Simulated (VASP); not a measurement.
# BN: single point with LDA

Crystal: BN.

```
B N
1.0
     0.01670    1.82451    1.82451
     1.82451    0.01670    1.82451
     1.82451    1.82451    0.01670
B N
1 1
Direct
  0.00000 0.00000 0.00000
  0.25000 0.25000 0.25000
```

This cell differs from its parent crystal: strained cell.

```json
{
  "Program": "VASP 6.6.1",
  "Task": "single point",
  "Functional": "LDA",
  "Potentials or basis": "VASP PAW LDA potentials, release 64 (B, N)",
  "Cutoff": "600 eV",
  "k mesh": "9 × 9 × 9",
  "Occupations": "gaussian, width 0.02 eV",
  "Spin": "no spin polarisation",
  "Dipole correction": "no",
  "Further INCAR settings": "ALGO = Normal; EDIFF = 1e-06; NBANDS = 11"
}
```

```json
{
  "Pressure": "-15.3 GPa",
  "Largest force": "0.004 eV/Å",
  "Band gap on the k mesh": "4.46 eV (least direct gap 8.30 eV)"
}
```

Forces in eV/Å, atoms in the order of the input:
```
B    0.002  0.002  0.002
N   -0.002 -0.002 -0.002
```

Stress tensor (GPa, compression positive):
```
-15.28  -3.92  -3.92
 -3.92 -15.28  -3.92
 -3.92  -3.92 -15.28
```

Levels at points of the mesh, in eV from the valence-band top:
```csv
k point,band 1,band 2,band 3,band 4,band 5,band 6,band 7,band 8,band 9
"(0.00, 0.00, 0.00)",-19.93,-0.06,0.00,0.00,8.30,8.72,8.72,10.25,24.20
```

Run time: 14 s on 1 thread of Intel(R) Xeon(R) Processor (Emerald Rapids), on a shared host, peak memory 0.13 GiB.

Caveat: the cell differs from its parent crystal (strained cell); the cell stands under tension. A k mesh can miss the band edges.
